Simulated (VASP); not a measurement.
Here is a VASP 6.6.1 calculation.

INCAR

```
PREC = Accurate
ENCUT = 500
EDIFF = 1E-6
ISMEAR = 0
SIGMA = 0.1
LREAL = F
LASPH = T
NELM = 200
ALGO = Normal
ISIF = 2
LWAVE = F
LCHARG = F
GGA = PE
NBANDS = 25
GGA_COMPAT = F
LMAXMIX = 6
```

File KPOINTS:

```
Automatic mesh
0
Gamma
  12 12 10
```

The input POSCAR:

```
Dy3Br
1.0
    5.3887005020      0.0000000000      0.0000000000
   -2.6943502510      4.6667515281      0.0000000000
    0.0000000000      0.0000000000      5.2508908330
Dy Br
3 1
Direct
    0.3333333333      0.6666666667      0.0000000000
    0.6666666667      0.3333333333      0.0000000000
    0.0000000000      0.0000000000      0.5000000000
    0.0000000000      0.0000000000      0.0000000000
```

Potentials or basis: VASP PAW PBE potentials, release 64 (Dy_3, Br), 4f in core.

The run is started by

```sh
$ cat potpaw_PBE.64/Dy_3/POTCAR potpaw_PBE.64/Br/POTCAR > POTCAR
$ mpirun -np 1 vasp_std > vasp.out
```

Task: Predict the pressure.

Result: 0.2 GPa.

Task: Predict the band gap on the k mesh.

Result: Zero (bands 17 and 18 overlap by 0.73 eV).

Stress tensor (GPa, compression positive):
```
0.14 0.00 0.00
0.00 0.14 0.00
0.00 0.00 0.28
```

Caveat: spin-orbit coupling is left out, which moves the levels of the heavy elements; the 4f electrons are frozen in the core, so they carry no moment and show no levels; the run has no spin polarisation. Spin polarisation is off, so any magnetic state and its effect on volume and gap are missing.

The PBE single point behind this (4 atoms in its input) needed 2.2 min on one MPI rank of Intel Xeon 6975P-C (Granite Rapids). The host was shared, so the time is rough.
